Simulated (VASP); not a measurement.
Wanted: the native input for a VASP 6.6.1 run.

* Task: single point
* Functional: PBE
* Potentials or basis: VASP PAW PBE potentials, release 64 (Ge_d, Bi_d, P)
* Cutoff: 520 eV
* k mesh: 10 × 10 × 4
* Occupations: gaussian, width 0.1 eV
* Spin: no spin polarisation
* Dipole correction: no
* Further INCAR settings: ALGO = Normal; EDIFF = 1e-07; NBANDS = 38

The structure of Ge2BiP3 lies in POSCAR:

```
Ge2BiP3
1.0
    3.7784527153      0.0000000000      0.0000000000
    0.0000000000      3.7784527153      0.0000000000
    0.0000000000      0.0000000000      9.3193036393
Ge Bi P
2 1 3
Direct
    0.5000000000      0.0000000000      0.6200401643
    0.0000000000      0.5000000000      0.3799598357
    0.5000000000      0.5000000000      0.0000000000
    0.5000000000      0.0000000000      0.3580342649
    0.0000000000      0.5000000000      0.6419657351
    0.0000000000      0.0000000000      0.0000000000
```

The cell was generated, and may not be a known phase.

These files were run (other wordings do the same):

INCAR

```
SYSTEM = Ge2BiP3
PREC     = Accurate       ! precision mode
ENCUT    = 520            ! plane-wave cutoff, eV
EDIFF    = 1E-7           ! SCF threshold, eV
ISMEAR   = 0              ! smearing method
SIGMA    = 0.1            ! smearing width, eV
LREAL    = .FALSE.        ! projectors in reciprocal space
LASPH    = .TRUE.         ! aspherical terms in the spheres
NELM     = 100            ! most SCF steps
ALGO     = Normal         ! electronic algorithm
ISIF     = 2              ! what is computed and relaxed
LWAVE    = .FALSE.        ! write WAVECAR
LCHARG   = .FALSE.        ! write CHGCAR
GGA      = PE             ! functional
NBANDS   = 38             ! bands
```

KPOINTS

```
regular mesh
0
G
  10 10 4
  0 0 0
```

Potentials or basis: VASP PAW PBE potentials, release 64 (Ge_d, Bi_d, P).

Launch:

```console
$ cat potpaw_PBE.64/Ge_d/POTCAR potpaw_PBE.64/Bi_d/POTCAR potpaw_PBE.64/P/POTCAR > POTCAR
$ mpirun -np 1 vasp_std > vasp.out
```

It gave:

* Pressure: 0.0 GPa
* Largest force: 0.013 eV/Å
* Band gap on the k mesh: zero (bands 29 and 30 overlap by 1.54 eV)

Caveat: spin-orbit coupling is left out, which moves the levels of the heavy elements; this functional lacks dispersion, which binds layers or chains, so the pressure and a relaxed spacing across them are unreliable.

It took 4 min on 1 thread of Intel Xeon 8481C, with other jobs on the host, peak memory 0.41 GiB.
